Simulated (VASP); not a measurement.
# Si2Mo (MoSi2 type) (I4/mmm) in VASP: single point with PBE

Aim: the single point of Si2Mo (MoSi2 type) with PBE.

Program: VASP 6.6.1. These are calculated values, not measurements. Logs are shortened: lines on timing, memory, paths and dates and some standing lists are left out, and cuts for length are marked.

## Step 1: The cell of the first run

The structure is tetragonal, space group I4/mmm (No. 139). The conventional cell has a = 3.106 Å, b = 3.106 Å, c = 7.601 Å, α = 90.00°, β = 90.00°, γ = 90.00°. Mo (site symmetry 4/mmm) has 10 Si at 2.53 to 2.55 Å and 4 Mo at 3.11 Å within 3.3 Å. Si (site symmetry 4mm) has 9 Si at 2.51 to 3.11 Å and 5 Mo at 2.53 to 2.55 Å within 3.3 Å.

## Step 2: Single point, PBE (12.22 Å³/atom)

Contents of INCAR:

```
PREC = Accurate
ENCUT = 500
EDIFF = 1E-6
ISMEAR = -1
SIGMA = 0.05
LREAL = False
LASPH = True
NELM = 120
ALGO = Normal
ISIF = 2
LWAVE = False
LCHARG = True
GGA = PE
LELF = True
LVHAR = True
NBANDS = 18
GGA_COMPAT = False
```

Contents of KPOINTS:

```
regular mesh
0
Gamma
  15 15 15
```

Contents of POSCAR:

```
Si2Mo
1.0
   -1.5528199840      1.5528199840      3.8005442416
    1.5528199840     -1.5528199840      3.8005442416
    1.5528199840      1.5528199840     -3.8005442416
Mo Si
1 2
Direct
    0.0000000000      0.0000000000      0.0000000000
    0.3351010900      0.3351010900      0.0000000000
   -0.3351010900     -0.3351010900      0.0000000000
```

Potentials or basis: VASP PAW PBE potentials, release 64 (Mo_sv, Si).

Launch:

```bash
> cat potpaw_PBE.64/Mo_sv/POTCAR potpaw_PBE.64/Si/POTCAR > POTCAR
> mpirun -np 1 vasp_std > vasp.out
```

OUTCAR:

```text
PREC = Accurate
   ENCUT = 500
   EDIFF = 1E-6
   ISMEAR = -1
   LREAL = False
   LASPH = True
   NELM = 120
   ISIF = 2
   GGA = PE

 ion  position               nearest neighbor table
   1  0.000  0.000  0.000-   3 2.53   3 2.53   3 2.53   2 2.53   3 2.53   2 2.53   2 2.53   2 2.53
                             2 2.55   3 2.55
   2  0.335  0.335  0.000-   3 2.51   1 2.53   1 2.53   1 2.53   1 2.53   1 2.55   3 2.55   3 2.55
                             3 2.55   3 2.55
   3  0.665  0.665  0.000-   2 2.51   1 2.53   1 2.53   1 2.53   1 2.53   1 2.55   2 2.55   2 2.55
                             2 2.55   2 2.55

  LATTYP: Found a body centered tetragonal cell.
 ALAT       =     3.1056399680
 C/A-ratio  =     2.4475111608

  Lattice vectors:

 A1 = (  -1.5528199840,   1.5528199840,   3.8005442416)
 A2 = (   1.5528199840,  -1.5528199840,   3.8005442416)
 A3 = (   1.5528199840,   1.5528199840,  -3.8005442416)

Analysis of symmetry for initial positions (statically):
=====================================================================
 Subroutine PRICEL returns:
 Original cell was already a primitive cell.

 Routine SETGRP: Setting up the symmetry group for a
 body centered tetragonal supercell.

 Subroutine GETGRP returns: Found 16 space group operations
 (whereof 16 operations were pure point group operations)
 out of a pool of 16 trial point group operations.

The static configuration has the point symmetry D_4h.

Analysis of symmetry for dynamics (positions and initial velocities):
=====================================================================
 Subroutine PRICEL returns:
 Original cell was already a primitive cell.

 Routine SETGRP: Setting up the symmetry group for a
 body centered tetragonal supercell.

 Subroutine GETGRP returns: Found 16 space group operations
 (whereof 16 operations were pure point group operations)
 out of a pool of 16 trial point group operations.

The dynamic configuration has the point symmetry D_4h.

 Subroutine INISYM returns: Found 16 space group operations
 (whereof 16 operations are pure point group operations),
 and found     1 'primitive' translations

----------------------------------------------------------------------------------------

                                     Primitive cell

  volume of cell :      36.6562

  direct lattice vectors                    reciprocal lattice vectors
    -1.552819984  1.552819984  3.800544242     0.000000000  0.321994826  0.131560105
     1.552819984 -1.552819984  3.800544242     0.321994826  0.000000000  0.131560105
     1.552819984  1.552819984 -3.800544242     0.321994826  0.321994826  0.000000000

  length of vectors
     4.389377671  4.389377671  4.389377671     0.347834341  0.347834341  0.455369449

  position of ions in fractional coordinates (direct lattice)
     0.000000000  0.000000000  0.000000000
     0.335101090  0.335101090  0.000000000
     0.664898910  0.664898910  0.000000000

  ion indices of the primitive-cell ions
   primitive index   ion index
                 1           1
                 2           2
                 3           3

----------------------------------------------------------------------------------------

 KPOINTS: regular mesh

Automatic generation of k-mesh.
 Grid dimensions read from file:
 generate k-points for:   15   15   15

 Generating k-lattice:

  Cartesian coordinates                     Fractional coordinates (reciprocal lattice)
     0.000000000  0.021466322  0.008770674     0.066666667  0.000000000 -0.000000000
     0.021466322  0.000000000  0.008770674     0.000000000  0.066666667 -0.000000000
     0.021466322  0.021466322  0.000000000     0.000000000  0.000000000  0.066666667

  Length of vectors
     0.023188956  0.023188956  0.030357963

  Shift w.r.t. Gamma in fractional coordinates (k-lattice)
     0.000000000  0.000000000  0.000000000

 Subroutine IBZKPT returns following result:
 ===========================================

 Found    288 irreducible k-points:

 Following reciprocal coordinates:
            Coordinates               Weight
  0.000000  0.000000  0.000000      1.000000
  0.066667  0.000000 -0.000000      8.000000
  0.133333 -0.000000  0.000000      8.000000
  0.200000  0.000000 -0.000000      8.000000
  0.266667 -0.000000  0.000000      8.000000
  0.333333  0.000000 -0.000000      8.000000
[... 16 lines left out ...]
  0.133333  0.133333  0.000000      8.000000
  0.200000  0.133333 -0.000000     16.000000
 [... further k-points ...]
   k-points           NKPTS =    288   k-points in BZ     NKDIM =    288   number of bands    NBANDS=     18
   number of dos      NEDOS =    301   number of ions     NIONS =      3
   total plane-waves  NPLWV =  32768
   dimension x,y,z NGX =    32 NGY =   32 NGZ =   32
   dimension x,y,z NGXF=    64 NGYF=   64 NGZF=   64
   ions per type =               1   2
   NGX,Y,Z   is equivalent  to a cutoff of  12.12, 12.12, 12.12 a.u.
   NGXF,Y,Z  is equivalent  to a cutoff of  24.24, 24.24, 24.24 a.u.
 SYSTEM =  unknown system
   PREC   = accura    normal or accurate (medium, high low for compatibility)
   ISTART =      0    job   : 0-new  1-cont  2-samecut
   ICHARG =      2    charge: 1-file 2-atom 10-const
   ISPIN  =      1    spin polarized calculation?
   LNONCOLLINEAR =      F non collinear calculations
   LSORBIT =      F    spin-orbit coupling
   LASPH  =      T    aspherical Exc in radial PAW
   ENCUT  =  500.0 eV  36.75 Ry    6.06 a.u.   8.00  8.00  8.00*2*pi/ulx,y,z
   NELM   =    120;   NELMIN=  2; NELMDL= -5     # of ELM steps
   EDIFF  = 0.1E-05   stopping-criterion for ELM
   LREAL  =      F    real-space projection
   EDIFFG = 0.1E-04   stopping-criterion for IOM
   NSW    =      0    number of steps for IOM
   IBRION =     -1    ionic relax: 0-MD 1-quasi-New 2-CG
   NFREE  =      0    steps in history (QN), initial steepest desc. (CG)
   ISIF   =      2    stress and relaxation
   ISYM   =      2    0-nonsym 1-usesym 2-fastsym
   POTIM  = 0.5000    time-step for ionic-motion
   TEBEG  =    0.0;   TEEND  =   0.0 temperature during run
   PSTRESS=    0.0 pullay stress
   NELECT =      22.0000    total number of electrons
   NUPDOWN=      -1.0000    fix difference up-down
   EMIN   =  10.00;   EMAX   =-10.00  energy-range for DOS
   EFERMI =   0.00;   METHOD = LEGACY
   ISMEAR =    -1;   SIGMA  =   0.05  broadening in eV -4-tet -1-fermi 0-gaus
   EFERMI_NEDOS =   21; number of points for ismear=-14 and -15
   IALGO  =     38    algorithm
   IMIX   =      4    mixing-type and parameters
     AMIX     =   0.40;   BMIX     =  1.00
     AMIX_MAG =   1.60;   BMIX_MAG =  1.00
  volume/ion in A,a.u.               =      12.22        82.46
  Fermi-wavevector in a.u.,A,eV,Ry     =   1.380913  2.609548 25.945240  1.906921
  Thomas-Fermi vector in A             =   2.505746
   LORBIT       =      0    0 simple, 1 ext, 2 COOP (PROOUT), +10 PAW based schemes
   GGA     = PE    functional components
   LHFCALC =     F    Hartree Fock is set to
   AEXX    =    0.0000 exact exchange contribution
   IVDW    =     0    specifies the selected vdW correction
   LEPSILON=     F    determine dielectric tensor
   LRPA    =     F    only Hartree local field effects (RPA)
 non-spin polarized calculation
  energy-cutoff  :      500.00
  volume of cell :       36.66
 maximum number of plane-waves:       945
   NGX = 17   NGY = 17   NGZ = 17

 number of electron      22.0000002 magnetization

 Free energy of the ion-electron system (eV)
  ---------------------------------------------------
  ext. energy  EPLUGINS =         0.00000000
  ---------------------------------------------------
  free energy    TOTEN  =       -22.93636578 eV

  energy without entropy =      -22.93446211  energy(sigma->0) =      -22.93541394

 E-fermi :  13.6996     XC(G=0): -12.8760

 val. band max:       13.6282401599   @ k =  -0.4667   0.4667   0.3333
 cond. band min:      13.7176091469   @ k =  -0.4667  -0.4667   0.2667
 fundamental gap:      0.0893689870
 Fermi energy:        13.6996348632

 k-point     1 :       0.0000    0.0000    0.0000
  band No.  band energies     occupation
      1     -46.8937      2.00000
      2     -21.1168      2.00000
      3     -20.9871      2.00000
      4     -20.9871      2.00000
      5      -0.4467      2.00000
      6       6.7105      2.00000
[... 10 lines left out ...]
     17      19.4114      0.00000
     18      19.4114      0.00000

 k-point     2 :       0.0667    0.0000   -0.0000
  band No.  band energies     occupation
      1     -46.8925      2.00000
      2     -21.1157      2.00000
      3     -21.0033      2.00000
      4     -20.9856      2.00000
      5      -0.3582      2.00000
      6       6.7327      2.00000
[... 10 lines left out ...]
     17      19.4571      0.00000
     18      19.9105      0.00000

 k-point     3 :       0.1333   -0.0000    0.0000
  band No.  band energies     occupation
      1     -46.8890      2.00000
      2     -21.1124      2.00000
      3     -21.0488      2.00000
      4     -20.9813      2.00000
      5      -0.0962      2.00000
      6       6.7762      2.00000
[... 10 lines left out ...]
     17      19.7650      0.00000
     18      20.9356      0.00000

 k-point     4 :       0.2000    0.0000   -0.0000
  band No.  band energies     occupation
      1     -46.8838      2.00000
      2     -21.1165      2.00000
      3     -21.1062      2.00000
      4     -20.9750      2.00000
      5       0.3291      2.00000
      6       6.7433      2.00000
[... 375 lines left out ...]
      4     -21.0003      2.00000
      5      -0.2964      2.00000
      6       6.8472      2.00000
[... 10 lines left out ...]
     17      19.6115      0.00000
     18      20.0908      0.00000

 k-point    23 :       0.1333    0.1333    0.0000
  band No.  band energies     occupation
      1     -46.8842      2.00000
      2     -21.1105      2.00000
      3     -21.0465      2.00000
      4     -21.0382      2.00000
      5       0.3396      2.00000
      6       6.4687      2.00000
[... 10 lines left out ...]
     17      20.9197      0.00000
     18      21.0386      0.00000

 k-point    24 :       0.2000    0.1333   -0.0000
  band No.  band energies     occupation
      1     -46.8791      2.00000
      2     -21.1121      2.00000
      3     -21.1023      2.00000
      4     -21.0350      2.00000
      5       0.7905      2.00000
      6       6.3205      2.00000
[... 10 lines left out ...]
     17      20.8073      0.00000
     18      22.1711      0.00000

 [... further k-points ...]
[... 5 lines left out ...]
  --------------------------------------------------------------------------------------
  -------------------------------------------------------------------------------------
  Total        6.0966702      6.0966702      6.9405117      0.0000000     -0.0000000      0.0000000
  in kB      266.4742681    266.4742681    303.3570319      0.0000000     -0.0000000      0.0000000
  external PRESSURE =     278.7685227 kB  Pullay stress =       0.0000000 kB

 VOLUME and BASIS-vectors are now :
 -----------------------------------------------------------------------------
  energy-cutoff  :      500.00
  volume of cell :       36.66
      direct lattice vectors                 reciprocal lattice vectors
    -1.552819984  1.552819984  3.800544242     0.000000000  0.321994826  0.131560105
     1.552819984 -1.552819984  3.800544242     0.321994826  0.000000000  0.131560105
     1.552819984  1.552819984 -3.800544242     0.321994826  0.321994826  0.000000000

 POSITION                                       TOTAL-FORCE (eV/Angst)
 -----------------------------------------------------------------------------------
      0.00000      0.00000      0.00000        -0.000000     -0.000000      0.000000
      0.00000      0.00000      2.54713        -0.000000     -0.000000     -0.279715
      0.00000      0.00000      5.05396         0.000000      0.000000      0.279715
 -----------------------------------------------------------------------------------
    total drift:                               -0.000000      0.000000      0.000000

  FREE ENERGIE OF THE ION-ELECTRON SYSTEM (eV)
  ---------------------------------------------------
  free  energy   TOTEN  =       -22.9363657768 eV

  energy  without entropy=      -22.9344621098  energy(sigma->0) =      -22.93541394
```

Wall time 1.9 min (1 thread of Intel Xeon (Emerald Rapids), shared host); peak memory 0.31 GiB.

What came out:

```
Free energy            : -22.9364 eV
Pressure               : 27.9 GPa
Largest force          : 0.280 eV/Å
Band gap on the k mesh : zero (bands 11 and 12 overlap by 0.95 eV)
```

Forces in eV/Å, atoms in the order of the input:
```
Mo   0.000  0.000  0.000
Si   0.000  0.000 -0.280
Si   0.000  0.000  0.280
```

Caveat: the cell stands under pressure.

The gap in the log of VASP goes by the Fermi energy; the results here count the filled bands.